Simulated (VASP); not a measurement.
# IrCl2 (P1) in VASP: single point with PBE

Aim: the single point of IrCl2 with PBE.

Program: VASP 6.6.1. These are calculated values, not measurements. Logs are shortened: lines on timing, memory, paths and dates and some standing lists are left out, and cuts for length are marked.

### 1 The cell of the first run

The typed cell holds 3 atoms: a = 3.550 Å, b = 3.592 Å, c = 6.047 Å, α = 107.76°, β = 89.59°, γ = 118.87°.

### 2 Single point, PBE

Contents of INCAR:

```
  PREC = Accurate
  ENCUT = 500
  EDIFF = 1E-6
  ISMEAR = 0
  SIGMA = 0.1231
  LREAL = F
  LASPH = T
  NELM = 120
  ALGO = Normal
  ISIF = 2
  LWAVE = F
  LCHARG = F
  GGA = PE
  NBANDS = 18
  GGA_COMPAT = F
```

Contents of KPOINTS:

```
Automatic mesh
0
Gamma
  6 6 3
  0 0.5 0.5
```

Contents of POSCAR:

```
IrCl2
1.0
    3.5495220000      0.0229410000      0.0216120000
   -1.7548940000      3.1343030000     -0.0066810000
    0.0220020000     -2.0894110000      5.6748130000
Ir Cl
1 2
Direct
    0.0019790000      0.9862180000      0.9927470000
    0.2497730000      0.5129500000      0.7537390000
    0.7517480000      0.4897270000      0.2378100000
```

Potentials or basis: VASP PAW PBE potentials, release 64 (Ir, Cl).

Command:

```console
$ cat potpaw_PBE.64/Ir/POTCAR potpaw_PBE.64/Cl/POTCAR > POTCAR
$ mpirun -np 1 vasp_std > vasp.out
```

OUTCAR:

```text
PREC = Accurate
   ENCUT = 500
   EDIFF = 1E-6
   ISMEAR = 0
   LREAL = F
   LASPH = T
   NELM = 120
   ISIF = 2
   GGA = PE

 ion  position               nearest neighbor table
   1  0.002  0.986  0.993-   2 2.38   3 2.48   3 2.50   2 2.51   3 2.51   2 2.55
   2  0.250  0.513  0.754-   1 2.38   1 2.51   1 2.55
   3  0.752  0.490  0.238-   1 2.48   1 2.50   1 2.51

  LATTYP: Found a triclinic cell.
 ALAT       =     3.5921515673
 B/A-ratio  =     1.0110042119
 C/A-ratio  =     1.9581219667
 COS(alpha) =     0.0011642193
 COS(beta)  =     0.5059082358
 COS(gamma) =     0.5171326302

  Lattice vectors:

 A1 = (  -1.7548940000,   3.1343030000,  -0.0066810000)
 A2 = (   1.7946280000,   3.1572440000,   0.0149310000)
 A3 = (  -3.5715240000,   2.0664700000,  -5.6964250000)

Analysis of symmetry for initial positions (statically):
=====================================================================
 Subroutine PRICEL returns:
 Original cell was already a primitive cell.

 Routine SETGRP: Setting up the symmetry group for a
 triclinic supercell.

 Subroutine GETGRP returns: Found  1 space group operations
 (whereof  1 operations were pure point group operations)
 out of a pool of  2 trial point group operations.

The static configuration has the point symmetry C_1 .

Analysis of symmetry for dynamics (positions and initial velocities):
=====================================================================
 Subroutine PRICEL returns:
 Original cell was already a primitive cell.

 Routine SETGRP: Setting up the symmetry group for a
 triclinic supercell.

 Subroutine GETGRP returns: Found  1 space group operations
 (whereof  1 operations were pure point group operations)
 out of a pool of  2 trial point group operations.

The dynamic configuration has the point symmetry C_1 .

 Subroutine INISYM returns: Found  1 space group operations
 (whereof  1 operations are pure point group operations),
 and found     1 'primitive' translations

----------------------------------------------------------------------------------------

                                     Primitive cell

  volume of cell :      63.3905

  direct lattice vectors                    reciprocal lattice vectors
     3.549522000  0.022941000  0.021612000     0.280367164  0.157098351  0.056755066
    -1.754894000  3.134303000 -0.006681000    -0.002766063  0.317750885  0.117003512
     0.022002000 -2.089411000  5.674813000    -0.001071009 -0.000224204  0.176138863

  length of vectors
     3.549661927  3.592151567  6.047282448     0.326353759  0.338619400  0.176142262

  position of ions in fractional coordinates (direct lattice)
     0.001979000  0.986218000  0.992747000
     0.249773000  0.512950000  0.753739000
     0.751748000  0.489727000  0.237810000

  ion indices of the primitive-cell ions
   primitive index   ion index
                 1           1
                 2           2
                 3           3

----------------------------------------------------------------------------------------

 KPOINTS: Automatic mesh

Automatic generation of k-mesh.
 Grid dimensions read from file:
 generate k-points for:    6    6    3

 Generating k-lattice:

  Cartesian coordinates                     Fractional coordinates (reciprocal lattice)
     0.046727861  0.026183059  0.009459178     0.166666667  0.000000000 -0.000000000
    -0.000461011  0.052958481  0.019500585     0.000000000  0.166666667  0.000000000
    -0.000357003 -0.000074735  0.058712954    -0.000000000  0.000000000  0.333333333

  Length of vectors
     0.054392293  0.056436567  0.058714087

  Shift w.r.t. Gamma in fractional coordinates (k-lattice)
     0.000000000  0.500000000  0.500000000

 Subroutine IBZKPT returns following result:
 ===========================================

 Found     54 irreducible k-points:

 Following reciprocal coordinates:
            Coordinates               Weight
  0.000000  0.083333  0.166667      2.000000
  0.166667  0.083333  0.166667      2.000000
  0.333333  0.083333  0.166667      2.000000
  0.500000  0.083333  0.166667      2.000000
 -0.333333  0.083333  0.166667      2.000000
 -0.166667  0.083333  0.166667      2.000000
[... 16 lines left out ...]
 -0.333333 -0.416667  0.166667      2.000000
 -0.166667 -0.416667  0.166667      2.000000
 [... further k-points ...]
   k-points           NKPTS =     54   k-points in BZ     NKDIM =     54   number of bands    NBANDS=     18
   number of dos      NEDOS =    301   number of ions     NIONS =      3
   total plane-waves  NPLWV =  37632
   dimension x,y,z NGX =    28 NGY =   28 NGZ =   48
   dimension x,y,z NGXF=    56 NGYF=   56 NGZF=   96
   ions per type =               1   2
   NGX,Y,Z   is equivalent  to a cutoff of  13.11, 12.96, 13.20 a.u.
   NGXF,Y,Z  is equivalent  to a cutoff of  26.23, 25.92, 26.39 a.u.
 SYSTEM =  unknown system
   PREC   = accura    normal or accurate (medium, high low for compatibility)
   ISTART =      0    job   : 0-new  1-cont  2-samecut
   ICHARG =      2    charge: 1-file 2-atom 10-const
   ISPIN  =      1    spin polarized calculation?
   LNONCOLLINEAR =      F non collinear calculations
   LSORBIT =      F    spin-orbit coupling
   LASPH  =      T    aspherical Exc in radial PAW
   ENCUT  =  500.0 eV  36.75 Ry    6.06 a.u.   6.47  6.55 11.03*2*pi/ulx,y,z
   NELM   =    120;   NELMIN=  2; NELMDL= -5     # of ELM steps
   EDIFF  = 0.1E-05   stopping-criterion for ELM
   LREAL  =      F    real-space projection
   EDIFFG = 0.1E-04   stopping-criterion for IOM
   NSW    =      0    number of steps for IOM
   IBRION =     -1    ionic relax: 0-MD 1-quasi-New 2-CG
   NFREE  =      0    steps in history (QN), initial steepest desc. (CG)
   ISIF   =      2    stress and relaxation
   ISYM   =      2    0-nonsym 1-usesym 2-fastsym
   POTIM  = 0.5000    time-step for ionic-motion
   TEBEG  =    0.0;   TEEND  =   0.0 temperature during run
   PSTRESS=    0.0 pullay stress
   NELECT =      23.0000    total number of electrons
   NUPDOWN=      -1.0000    fix difference up-down
   EMIN   =  10.00;   EMAX   =-10.00  energy-range for DOS
   EFERMI =   0.00;   METHOD = LEGACY
   ISMEAR =     0;   SIGMA  =   0.12  broadening in eV -4-tet -1-fermi 0-gaus
   EFERMI_NEDOS =   21; number of points for ismear=-14 and -15
   IALGO  =     38    algorithm
   IMIX   =      4    mixing-type and parameters
     AMIX     =   0.40;   BMIX     =  1.00
     AMIX_MAG =   1.60;   BMIX_MAG =  1.00
  volume/ion in A,a.u.               =      21.13       142.59
  Fermi-wavevector in a.u.,A,eV,Ry     =   1.167641  2.206521 18.549984  1.363385
  Thomas-Fermi vector in A             =   2.304138
   LORBIT       =      0    0 simple, 1 ext, 2 COOP (PROOUT), +10 PAW based schemes
   GGA     = PE    functional components
   LHFCALC =     F    Hartree Fock is set to
   AEXX    =    0.0000 exact exchange contribution
   IVDW    =     0    specifies the selected vdW correction
   LEPSILON=     F    determine dielectric tensor
   LRPA    =     F    only Hartree local field effects (RPA)
 non-spin polarized calculation
 Gauss-broadening in eV      SIGMA  =   0.12
  energy-cutoff  :      500.00
  volume of cell :       63.39
 maximum number of plane-waves:      1626
 NGX is ok and might be reduce to    28
   NGX = 13   NGY = 13   NGZ = 23

 number of electron      23.0000000 magnetization

 Free energy of the ion-electron system (eV)
  ---------------------------------------------------
  ext. energy  EPLUGINS =         0.00000000
  ---------------------------------------------------
  free energy    TOTEN  =       -11.92325919 eV

  energy without entropy =      -11.88480352  energy(sigma->0) =      -11.90403135

 E-fermi :   5.1768     XC(G=0):  -9.8125

 val. band max:        5.1736668632   @ k =   0.3333  -0.4167   0.1667
 cond. band min:       5.1815372838   @ k =   0.1667   0.4167   0.5000
 fundamental gap:      0.0078704206
 Fermi energy:         5.1767827461

 k-point     1 :       0.0000    0.0833    0.1667
  band No.  band energies     occupation
      1     -12.8679      2.00000
      2     -12.0072      2.00000
      3      -2.4221      2.00000
      4      -1.4978      2.00000
      5      -1.3228      2.00000
      6       0.3539      2.00000
[... 10 lines left out ...]
     17      13.3285      0.00000
     18      13.7077      0.00000

 k-point     2 :       0.1667    0.0833    0.1667
  band No.  band energies     occupation
      1     -12.6087      2.00000
      2     -12.0150      2.00000
      3      -2.1919      2.00000
      4      -1.5582      2.00000
      5      -1.3778      2.00000
      6      -0.5302      2.00000
[... 10 lines left out ...]
     17      12.9089      0.00000
     18      13.9100      0.00000

 k-point     3 :       0.3333    0.0833    0.1667
  band No.  band energies     occupation
      1     -12.2553      2.00000
      2     -11.9721      2.00000
      3      -2.5072      2.00000
      4      -1.8137      2.00000
      5      -1.2781      2.00000
      6      -0.7657      2.00000
[... 10 lines left out ...]
     17      13.0418      0.00000
     18      13.7658      0.00000

 k-point     4 :       0.5000    0.0833    0.1667
  band No.  band energies     occupation
      1     -12.1581      2.00000
      2     -11.9480      2.00000
      3      -2.7357      2.00000
      4      -1.5637      2.00000
      5      -1.2372      2.00000
      6      -0.9050      2.00000
[... 10 lines left out ...]
     17      13.0314      0.00000
     18      13.5894      0.00000

 k-point     5 :      -0.3333    0.0833    0.1667
  band No.  band energies     occupation
      1     -12.4364      2.00000
      2     -11.9608      2.00000
      3      -2.1126      2.00000
      4      -1.7014      2.00000
      5      -1.3200      2.00000
      6      -1.0454      2.00000
[... 10 lines left out ...]
     17      13.3918      0.00000
     18      13.8002      0.00000

 k-point     6 :      -0.1667    0.0833    0.1667
  band No.  band energies     occupation
      1     -12.7913      2.00000
      2     -11.9762      2.00000
      3      -2.3711      2.00000
      4      -1.6002      2.00000
      5      -1.2599      2.00000
      6      -0.0764      2.00000
[... 10 lines left out ...]
     17      13.2825      0.00000
     18      13.9166      0.00000

 k-point     7 :       0.0000    0.2500    0.1667
  band No.  band energies     occupation
      1     -12.5040      2.00000
      2     -12.0613      2.00000
      3      -2.0384      2.00000
      4      -1.8914      2.00000
      5      -1.2442      2.00000
      6      -0.6886      2.00000
[... 10 lines left out ...]
     17      13.1672      0.00000
     18      13.8804      0.00000

 k-point     8 :       0.1667    0.2500    0.1667
  band No.  band energies     occupation
      1     -12.2496      2.00000
      2     -12.0302      2.00000
      3      -2.2913      2.00000
      4      -1.8906      2.00000
      5      -1.4058      2.00000
      6      -0.6364      2.00000
[... 10 lines left out ...]
     17      12.9524      0.00000
     18      13.2825      0.00000
[... 229 lines left out ...]
     17      12.9285      0.00000
     18      13.6261      0.00000

 k-point    20 :       0.1667   -0.4167    0.1667
  band No.  band energies     occupation
      1     -12.3037      2.00000
      2     -11.9583      2.00000
      3      -2.2375      2.00000
      4      -1.4944      2.00000
      5      -1.3628      2.00000
      6      -1.0206      2.00000
[... 10 lines left out ...]
     17      13.1822      0.00000
     18      13.7498      0.00000

 k-point    21 :       0.3333   -0.4167    0.1667
  band No.  band energies     occupation
      1     -12.2391      2.00000
      2     -11.9578      2.00000
      3      -2.4188      2.00000
      4      -1.5235      2.00000
      5      -1.2392      2.00000
      6      -1.0607      2.00000
[... 10 lines left out ...]
     17      13.0281      0.00000
     18      13.6950      0.00000

 k-point    22 :       0.5000   -0.4167    0.1667
  band No.  band energies     occupation
      1     -12.1183      2.00000
      2     -11.9542      2.00000
      3      -2.7916      2.00000
      4      -1.5230      2.00000
      5      -1.0916      2.00000
      6      -0.8997      2.00000
[... 10 lines left out ...]
     17      13.0331      0.00000
     18      13.4375      0.00000

 k-point    23 :      -0.3333   -0.4167    0.1667
  band No.  band energies     occupation
      1     -12.0728      2.00000
      2     -11.9437      2.00000
      3      -2.4784      2.00000
      4      -1.7776      2.00000
      5      -1.3209      2.00000
      6      -1.0647      2.00000
[... 10 lines left out ...]
     17      12.6179      0.00000
     18      13.8241      0.00000

 k-point    24 :      -0.1667   -0.4167    0.1667
  band No.  band energies     occupation
      1     -12.1172      2.00000
      2     -11.9665      2.00000
      3      -2.6771      2.00000
      4      -1.6970      2.00000
      5      -1.2446      2.00000
      6      -0.8143      2.00000
[... 10 lines left out ...]
     17      12.9579      0.00000
     18      13.9060      0.00000

 [... further k-points ...]

------------------------ aborting loop because EDIFF is reached ----------------------------------------

  FORCE on cell =-STRESS in cart. coord.  units (eV):
  Direction    XX          YY          ZZ          XY          YZ          ZX
  --------------------------------------------------------------------------------------
  -------------------------------------------------------------------------------------
  Total       -0.2236290     -0.3258476     -1.2189216     -0.0079192     -0.1613236      0.0793388
  in kB       -5.6521591     -8.2357043    -30.8078907     -0.2001543     -4.0774061      2.0052642
  external PRESSURE =     -14.8985847 kB  Pullay stress =       0.0000000 kB

 VOLUME and BASIS-vectors are now :
 -----------------------------------------------------------------------------
  energy-cutoff  :      500.00
  volume of cell :       63.39
      direct lattice vectors                 reciprocal lattice vectors
     3.549522000  0.022941000  0.021612000     0.280367164  0.157098351  0.056755066
    -1.754894000  3.134303000 -0.006681000    -0.002766063  0.317750885  0.117003512
     0.022002000 -2.089411000  5.674813000    -0.001071009 -0.000224204  0.176138863

 POSITION                                       TOTAL-FORCE (eV/Angst)
 -----------------------------------------------------------------------------------
     -1.70184      1.01689      5.62711        -0.343755      0.339372      0.149030
      0.00299      0.03860      4.27930         0.149397     -0.125043      0.574617
      1.81416      1.05532      1.36250         0.194358     -0.214329     -0.723647
 -----------------------------------------------------------------------------------
    total drift:                               -0.000048      0.000146      0.000054

  FREE ENERGIE OF THE ION-ELECTRON SYSTEM (eV)
  ---------------------------------------------------
  free  energy   TOTEN  =       -11.9232591924 eV

  energy  without entropy=      -11.8848035168  energy(sigma->0) =      -11.90403135
```

Run time: 1.8 min. Hardware: 1 thread of Intel Xeon 8481C, shared host; peak memory 0.21 GiB.

Results:

```yaml
Free_energy: -11.9233 eV
Pressure: -1.5 GPa
Largest_force: 0.779 eV/Å
Band_gap_on_the_k_mesh: zero (an odd number of electrons rules out a gap without spin polarisation)
```

Forces on the atoms (eV/Å):
```
Ir  -0.344  0.339  0.149
Cl   0.149 -0.125  0.575
Cl   0.194 -0.214 -0.724
```

Stress tensor (GPa, compression positive):
```
-0.57 -0.02  0.20
-0.02 -0.82 -0.41
 0.20 -0.41 -3.08
```

Caveat: the k points lie up to 0.37 Å⁻¹ apart, too coarse for converged energies and pressures of a metal; spin-orbit coupling is left out, which moves the levels of the heavy elements; an odd number of electrons without spin polarisation forces a metal; a magnetic or distorted state may lie lower.
